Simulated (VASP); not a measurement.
A run of VASP 6.6.1 is set up as follows.

The input INCAR:

```
  PREC = Accurate
  ENCUT = 520
  EDIFF = 1E-6
  ISMEAR = -1
  SIGMA = 0.1
  LREAL = F
  LASPH = T
  NELM = 60
  ALGO = Normal
  ISIF = 2
  LWAVE = F
  LCHARG = T
  GGA = PE
  LELF = T
  LVHAR = T
  ISYM = 0
  NBANDS = 22
```

KPOINTS

```
Automatic mesh
0
Gamma
  5 5 3
  0.5 0.5 0.5
```

Contents of POSCAR:

```
MnH2Se2
1.0
    2.0274440000      3.5116330000      0.0000000000
   -2.0274440000      3.5116330000      0.0000000000
    0.0000000000      0.0000000000      5.5895080000
Mn Se H
1 2 2
Direct
    0.0000000000      0.0000000000      0.0000000000
    0.3333000000      0.3334000000      0.2260000000
    0.6667000000      0.6666000000      0.7740000000
    0.3333000000      0.3334000000      0.4460000000
    0.6667000000      0.6666000000      0.5540000000
```

Potentials or basis: VASP PAW PBE potentials, release 64 (Mn_pv, Se, H).

Launch:

```bash
$ cat potpaw_PBE.64/Mn_pv/POTCAR potpaw_PBE.64/Se/POTCAR potpaw_PBE.64/H/POTCAR > POTCAR
$ mpirun -np 1 vasp_std > vasp.out
```

**Question.** Estimate the band gap on the k mesh.

**Answer.** Zero (an odd number of electrons rules out a gap without spin polarisation).

**Question.** Predict the pressure.

**Answer.** 8.2 GPa.

Forces in eV/Å, atoms in the order of the input:
```
Mn    0.000   0.000   0.000
Se    0.001   0.000 -11.019
Se   -0.001   0.000  11.019
H     0.000   0.000   9.564
H     0.000   0.000  -9.564
```

Caveat: the k points lie up to 0.37 Å⁻¹ apart, too coarse for converged energies and pressures of a metal; the run has no spin polarisation; forces of over 1 eV/Å act on the atoms, so gaps and moduli don't describe the material at rest. With open d or f shells a metallic result of PBE can be an artefact of self-interaction; +U or a hybrid may open a gap.

The PBE single point behind this (5 atoms in its input) needed 4.9 min on one MPI rank of AMD EPYC 7R13. The host was shared with other jobs.
